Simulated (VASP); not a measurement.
A run of VASP 6.6.1 is set up as follows.

INCAR

```
SYSTEM = GaSb
PREC = Accurate
ENCUT = 500
EDIFF = 1E-7
ISMEAR = 0
SIGMA = 0.01
LREAL = .FALSE.
LASPH = .TRUE.
NELM = 120
ALGO = Normal
ISIF = 3
LWAVE = .FALSE.
LCHARG = .FALSE.
GGA = RE
IVDW = 12
IBRION = 2
NSW = 60
EDIFFG = -0.01
GGA_COMPAT = .FALSE.
NELMIN = 4
```

Contents of KPOINTS:

```
Automatic mesh
0
G
  6 6 6
  0 0 0
```

The input POSCAR:

```
GaSb
1.0
    0.0000000000      3.0590000000      3.0590000000
    3.0590000000      0.0000000000      3.0590000000
    3.0590000000      3.0590000000      0.0000000000
Ga Sb
1 1
Direct
    0.0000000000      0.0000000000      0.0000000000
    0.2500000000      0.2500000000      0.2500000000
```

Potentials or basis: VASP PAW PBE potentials, release 64 (Ga_d, Sb).

Run with:

```console
$ cat potpaw_PBE.64/Ga_d/POTCAR potpaw_PBE.64/Sb/POTCAR > POTCAR
$ mpirun -np 1 vasp_std > vasp.out
```

(1) Estimate the relaxed cell.

(2) Predict the relaxed volume.

(3) What does it give for the space group after relaxing (to 0.1 Å)?

(4) Predict the band gap on the k mesh.

## Answers

(1) a = 4.315 Å, b = 4.315 Å, c = 4.315 Å, α = 60.00°, β = 60.00°, γ = 60.00°.

(2) 28.40 Å³/atom.

(3) F-43m (No. 216).

(4) 0.16 eV.

Caveat: semilocal functionals underestimate gaps, and a narrow one can read as zero; the PAW data sets were made with another functional, which shifts forces and pressure a little; spin-orbit coupling is left out, which moves the levels of the heavy elements.

Cost: the revPBE+D3(BJ) cell relaxation behind this (2 atoms in its input) needed 24 s of wall time on one MPI rank of Intel Xeon 8481C. The host was shared with other jobs.
